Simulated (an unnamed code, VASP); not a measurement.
# One calculation of Ba, two programs

INCAR

```
SYSTEM = Ba
ALGO = Normal
EDIFF = 1E-6
ENCUT = 500
GGA = PE
GGA_COMPAT = .FALSE.
ISIF = 2
ISMEAR = -1
LASPH = .TRUE.
LCHARG = .FALSE.
LREAL = .FALSE.
LWAVE = .FALSE.
NBANDS = 11
NELM = 120
PREC = Accurate
SIGMA = 0.08
```

The input KPOINTS:

```
k-points
0
G
  9 9 9
  0 0 0
```

File POSCAR:

```
Ba
1.0
    3.7899262637      0.0000000000      0.0000000000
    0.0000000000      3.7899262637      0.0000000000
    0.0000000000      0.0000000000      3.7899262637
Ba
1
Direct
    0.0000000000      0.0000000000      0.0000000000
```

Input for the unnamed code:

```yaml
crystal:
  lattice:
    - [3.7899262637, 0.0, 0.0]
    - [0.0, 3.7899262637, 0.0]
    - [0.0, 0.0, 3.7899262637]
  atoms:
    - { symbol: Ba, position: [0.0, 0.0, 0.0] }
kpoints:
  mp_grid: { grid: [9, 9, 9] }
scf:
  occupations: { method: fermi_dirac, width: 0.08 }
hamiltonian:
  xc: pbe
  pseudopotentials: { kind: nc }
output:
  forces: true
  stress: true
  eigenvalues: true
```

Change from the starting cell: volume scaled by 0.88, norm-conserving files.

Alike in both runs: task single point; functional PBE; k mesh 9 × 9 × 9; occupations fermi-dirac, width 0.08 eV; no spin polarisation.

|  | VASP | unnamed code |
| --- | --- | --- |
| version | VASP 6.6.1 | unnamed code |
| potentials or method | VASP PAW PBE potentials, release 64 (Ba_sv) | scalar-relativistic |
| plane-wave cutoff (eV) | 500 | 770 |
| valence electrons in the cell | 10 | 10 |

VASP gave:

| Quantity | Value |
| --- | --- |
| pressure (GPa) | 1.4 |

Question: What did the unnamed code give for the same quantities?

Answer: Pressure (GPa): 1.1.

Spin-orbit coupling is off throughout.

Run times:

|  | unnamed code | VASP |
| --- | --- | --- |
| wall time | 2.8 s | not given |
| run on | 1 thread | 1 core |
| processor | Arm Neoverse V2 | AMD EPYC 7R13 (Zen 3) |
| launch command | `dft run input.yaml --threads 1 --pin off --max-ram 2048MiB --backend cpu --events-out ev --progress --plain --runs-dir out` | `mpirun -np 1 vasp_std > vasp.out` |

Each time is that of a single run on a host shared with other jobs, which can slow it. A time includes anything else that the run computed. The unnamed code was a development build.
